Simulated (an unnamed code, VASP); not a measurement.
Two plane-wave programs on ZnO2

```
CELL_PARAMETERS angstrom
4.87962 0.24223 0.24223
0.24223 4.87962 0.24223
0.24223 0.24223 4.87962
ATOMIC_POSITIONS crystal
Zn 0.00000 0.50000 0.50000
Zn 0.50000 0.50000 0.00000
Zn 0.50000 0.00000 0.50000
Zn 0.00000 0.00000 0.00000
O 0.41246 0.08754 0.91246
O 0.08754 0.91246 0.41246
O 0.91246 0.41246 0.08754
O 0.58754 0.58754 0.58754
O 0.41246 0.41246 0.41246
O 0.08754 0.58754 0.91246
O 0.91246 0.08754 0.58754
O 0.58754 0.91246 0.08754
```

Alike in both runs: task single point; functional PBEsol; k mesh 6 × 6 × 6; occupations gaussian, width 0.05 eV; no spin polarisation.

|  | VASP | unnamed code |
| --- | --- | --- |
| version | VASP 6.6.1 | unnamed code |
| potentials or method | VASP PAW PBE potentials, release 64 (Zn, O) | scalar-relativistic, plane waves, PAW |
| plane-wave cutoff (eV) | 600 | 520 |
| valence electrons in the cell | 96 | 96 |

|  | VASP | unnamed code | unnamed code less VASP |
| --- | --- | --- | --- |
| gap on the k mesh at the Fermi level (eV) | 0.13 | 0.14 | +0.014 |
| least direct gap on the mesh (eV) | 0.44 | 0.46 | +0.015 |
| pressure (GPa) | 1.9 | 1.0 | -0.91 |
| traceless stress, the component that is largest in VASP (GPa) | -10.00 | -9.92 | +0.078 |
| rms of the force components (eV/Å) | 0.705 | 0.641 | -0.0632 |

VASP's potentials were made for PBE, not for PBEsol. Atom by atom the forces differ by 0.088 eV/Å (rms over components). The functional is the same, so the differences come from potentials, cutoffs and numerics.

Cost of the runs:

|  | VASP | unnamed code |
| --- | --- | --- |
| wall time | not given | 6.9 s |
| run on | 1 core | 4 threads |
| processor | virtual AMD Turin | Intel Xeon Platinum 8259CL (Skylake/Cascade Lake) |
| launch command | `mpirun -np 1 vasp_std > vasp.out` | `dft run input.yaml --threads 4 --pin off --max-ram 8192MiB --backend cpu --events-out ev --progress --plain --runs-dir out` |

Each time is that of a single run on a shared host, so it is rough. A time includes anything else that the run computed. The unnamed code was a development build.
